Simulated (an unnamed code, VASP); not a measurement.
## AlMo2As3 in VASP and in the unnamed code

```
Al Mo As
1.0
     5.40699    0.00000    0.00000
    -2.70349    4.68259    0.00000
     0.00000    0.00000    4.24791
Al Mo As
1 2 3
Direct
  0.00000 0.00000 0.00000
  0.33333 0.66667 0.00000
  0.66667 0.33333 0.00000
  0.50000 0.00000 0.50000
  0.50000 0.50000 0.50000
  0.00000 0.50000 0.50000
```

Change from the starting cell: species swapped into the LuCo3B2 type (P6/mmm, No. 191).

Alike in both runs: functional PBE; k mesh 12 × 12 × 10; occupations gaussian, width 0.1 eV; no spin polarisation.

The unnamed code relaxed the structure, and its values are those at the end. VASP's run is a single point on that final structure, the one shown.

|  | VASP | unnamed code |
| --- | --- | --- |
| version | VASP 6.6.1 | unnamed code |
| potentials or method | VASP PAW PBE potentials, release 64 (Al, Mo_sv, As) | scalar-relativistic, plane waves, PAW |
| plane-wave cutoff (eV) | 520 | 420 |
| valence electrons in the cell | 46 | 76 |

The unnamed code gave:

| Item | Value |
| --- | --- |
| gap on the k mesh at the Fermi level (eV) | none |
| pressure (GPa) | 0.0 |

Question: Which values does VASP return?

Answer: gap on the k mesh at the Fermi level (eV): none; pressure (GPa): 0.3.

A gap of «none» marks a metal or a gap that the smearing closes. With one functional, cell and mesh, what is left measures potentials, basis and numerics. VASP's potentials hold 46 valence electrons a cell and the unnamed code's 76, so a difference there can come from the potentials and not from the codes.

Run times:

|  | VASP | unnamed code |
| --- | --- | --- |
| wall time | not given | 290 s |
| run on | 1 core | 1 thread |
| processor | AMD EPYC 9R45 (Zen 5) | Arm Neoverse N1 |
| launch command | `mpirun -np 1 vasp_std > vasp.out` | `dft run input.yaml --threads 1 --pin off --max-ram 2048MiB --backend cpu --events-out ev --progress --plain --runs-dir out` |

Each time is that of a single run on a host shared with other jobs, which can slow it. The unnamed code's time covers its whole relaxation, of 5 steps. The unnamed code was a development build.
